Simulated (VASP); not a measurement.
Wanted: the native input for a VASP 6.6.1 run.

```
Task                   : single point
Functional             : PBE
Potentials or basis    : VASP PAW PBE potentials, release 64 (In_d, Sb)
Cutoff                 : 520 eV
k mesh                 : 8 × 8 × 8
Occupations            : fermi-dirac, width 0.1 eV
Spin                   : no spin polarisation
Dipole correction      : no
Further INCAR settings : ALGO = Normal; EDIFF = 1e-06; NBANDS = 16
```

The structure of InSb (zinc blende type) lies in POSCAR:

```
InSb
1.0
    0.0000000000      3.3200000000      3.3200000000
    3.3200000000      0.0000000000      3.3200000000
    3.3200000000      3.3200000000      0.0000000000
In Sb
1 1
Direct
   -0.0030120482      0.0030120482      0.0030120482
    0.2500000000      0.2500000000      0.2500000000
```

These files were run (other wordings do the same):

INCAR

```
SYSTEM = InSb
  ALGO = Normal
  EDIFF = 1E-6
  ENCUT = 520
  GGA = PE
  ISIF = 2
  ISMEAR = -1
  LASPH = .True.
  LCHARG = .False.
  LREAL = .False.
  LWAVE = .False.
  NBANDS = 16
  NELM = 100
  PREC = Accurate
  SIGMA = 0.1
```

KPOINTS

```
k-points
0
Gamma
  8 8 8
  0 0 0
```

Potentials or basis: VASP PAW PBE potentials, release 64 (In_d, Sb).

Command:

```sh
$ cat potpaw_PBE.64/In_d/POTCAR potpaw_PBE.64/Sb/POTCAR > POTCAR
$ mpirun -np 1 vasp_std > vasp.out
```

Results of the run:

```yaml
Pressure: -0.1 GPa
Largest_force: 0.117 eV/Å
```

Run time: 34 s on 1 thread of Intel(R) Xeon(R) 6975P-C (Granite Rapids), with other jobs on the host, peak memory 0.28 GiB.
